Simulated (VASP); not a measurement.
Write the native input for VASP 6.6.1 that does the following.

```yaml
Task: single point
Functional: PBE
Potentials_or_basis: VASP PAW PBE potentials, release 64 (Sn_d, Ge_d, O)
Cutoff: 520 eV
k_mesh: 8 × 2 × 8
Occupations: gaussian, width 0.02 eV
Spin: no spin polarisation
Dipole_correction: no
Further_INCAR_settings: ALGO = Normal; EDIFF = 1e-06; NBANDS = 72
```

The structure of Sn2GeO3 lies in POSCAR:

```
Sn2GeO3
1.0
    3.5324191000      0.0000000000      0.0000000000
    0.0000000000     14.8705673000      0.0000000000
    0.0000000000      0.0000000000      4.1342171000
Sn Ge O
4 2 6
Direct
    0.0000000000      0.9215270000      0.4770270000
    0.0000000000      0.5937050000      0.5183550000
    0.5000000000      0.0784730000      0.9770270000
    0.5000000000      0.4062950000      0.0183550000
    0.0000000000      0.2608220000      0.5582310000
    0.5000000000      0.7391780000      0.0582310000
    0.0000000000      0.3212450000      0.9728800000
    0.0000000000      0.9900160000      0.9782200000
    0.0000000000      0.6656470000      0.9952740000
    0.5000000000      0.3343530000      0.4952740000
    0.5000000000      0.0099840000      0.4782200000
    0.5000000000      0.6787550000      0.4728800000
```

One way to write it, as run:

INCAR

```
PREC = Accurate
ENCUT = 520
EDIFF = 1E-6
ISMEAR = 0
SIGMA = 0.02
LREAL = False
LASPH = True
NELM = 80
ALGO = Normal
ISIF = 2
LWAVE = False
LCHARG = True
GGA = PE
LELF = True
LVHAR = True
NBANDS = 72
```

KPOINTS

```
Automatic mesh
0
Gamma
  8 2 8
```

Potentials or basis: VASP PAW PBE potentials, release 64 (Sn_d, Ge_d, O).

Run with:

```console
$ cat potpaw_PBE.64/Sn_d/POTCAR potpaw_PBE.64/Ge_d/POTCAR potpaw_PBE.64/O/POTCAR > POTCAR
$ mpirun -np 1 vasp_std > vasp.out
```

It gave:

```
Pressure               : 0.2 GPa
Largest force          : 0.083 eV/Å
Band gap on the k mesh : 0.96 eV (least direct gap 1.74 eV)
```

Caveat: spin-orbit coupling is left out, which moves the levels of the heavy elements.

Run time: 21 min on 1 thread of Intel Xeon 8481C, with other jobs on the host, peak memory 0.7 GiB.
